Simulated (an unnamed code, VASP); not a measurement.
Two plane-wave programs on Sc2Al

File INCAR:

```
SYSTEM = Sc2Al
  PREC = Accurate
  ENCUT = 520
  EDIFF = 1E-6
  ISMEAR = 0
  SIGMA = 0.1
  LREAL = .False.
  LASPH = .True.
  NELM = 60
  ALGO = Normal
  ISIF = 2
  LWAVE = .False.
  LCHARG = .False.
  GGA = PS
  NBANDS = 34
```

File KPOINTS:

```
Automatic mesh
0
Gamma
  2 2 2
  0 0 0
```

File POSCAR:

```
Sc2Al
1.0
    4.8975982271     -0.0366055545     -0.0507007564
   -2.4805004536      4.2613745402      0.0154381728
   -0.0638490692     -0.0144138432      6.1747536439
Sc Al
4 2
Direct
    0.0011442837     -0.0220988435     -0.0005929822
    0.0200119774      0.0055233594      0.4920684052
    0.3284685611      0.6788900254      0.7567703594
    0.6601932642      0.3298386481      0.2615353841
    0.3262094397      0.6574383080      0.2443870971
    0.6627271114      0.3065041705      0.7347099420
```

Input for the unnamed code:

```yaml
crystal:
  lattice:
    - [4.8975982271, -0.0366055545, -0.0507007564]
    - [-2.4805004536, 4.2613745402, 0.0154381728]
    - [-0.0638490692, -0.0144138432, 6.1747536439]
  atoms:
    - { symbol: Sc, position: [0.0011442837, -0.0220988435, -0.0005929822] }
    - { symbol: Sc, position: [0.0200119774, 0.0055233594, 0.4920684052] }
    - { symbol: Sc, position: [0.3284685611, 0.6788900254, 0.7567703594] }
    - { symbol: Sc, position: [0.6601932642, 0.3298386481, 0.2615353841] }
    - { symbol: Al, position: [0.3262094397, 0.657438308, 0.2443870971] }
    - { symbol: Al, position: [0.6627271114, 0.3065041705, 0.734709942] }
basis:
  ecutwfc: 420
kpoints:
  mp_grid: { grid: [2, 2, 2] }
hamiltonian:
  xc: pbesol
scf:
  occupations: { method: gaussian, width: 0.1 }
output:
  forces: true
  stress: true
  eigenvalues: true
```

Change from the starting cell: kmesh displaced: [2, 2, 2] Gamma-centred.

Alike in both runs: task single point; functional PBEsol; k mesh 2 × 2 × 2; occupations gaussian, width 0.1 eV; no spin polarisation.

```csv
,VASP,unnamed code
version,VASP 6.6.1,unnamed code
potentials or method,"VASP PAW PBE potentials, release 64 (Sc_sv, Al), cutoff 520 eV","scalar-relativistic, plane waves, PAW"
valence electrons in the cell,50,50
```

VASP gave:

- gap on the k mesh at the Fermi level (eV): none
- pressure (GPa): -1.1
- traceless stress, the component that is largest in VASP (GPa): -2.85
- rms of the force components (eV/Å): 0.444

**Question.** What did the unnamed code give for the same quantities?

**Answer.** gap on the k mesh at the Fermi level (eV): none; pressure (GPa): -1.2; traceless stress, the component that is largest in VASP (GPa): -2.82; rms of the force components (eV/Å): 0.443.

VASP's potentials were made for PBE, not for PBEsol. Atom by atom the forces differ by 0.002 eV/Å (rms over components). A gap of «none» marks a metal or a gap that the smearing closes.

The k mesh is coarse, so the values compare programs but aren't converged.

Time and hardware:

- unnamed code: 2.4 s of wall time on 1 thread of an Intel Xeon Platinum 8259CL (Skylake/Cascade Lake), started by `dft run input.yaml --threads 1 --pin off --max-ram 2560MiB --backend cpu --events-out ev --progress --plain --runs-dir out`.

Each time is that of a single run on a shared host, so it is rough. A time includes anything else that the run computed. The unnamed code was a development build. These times show the scale of the cost.
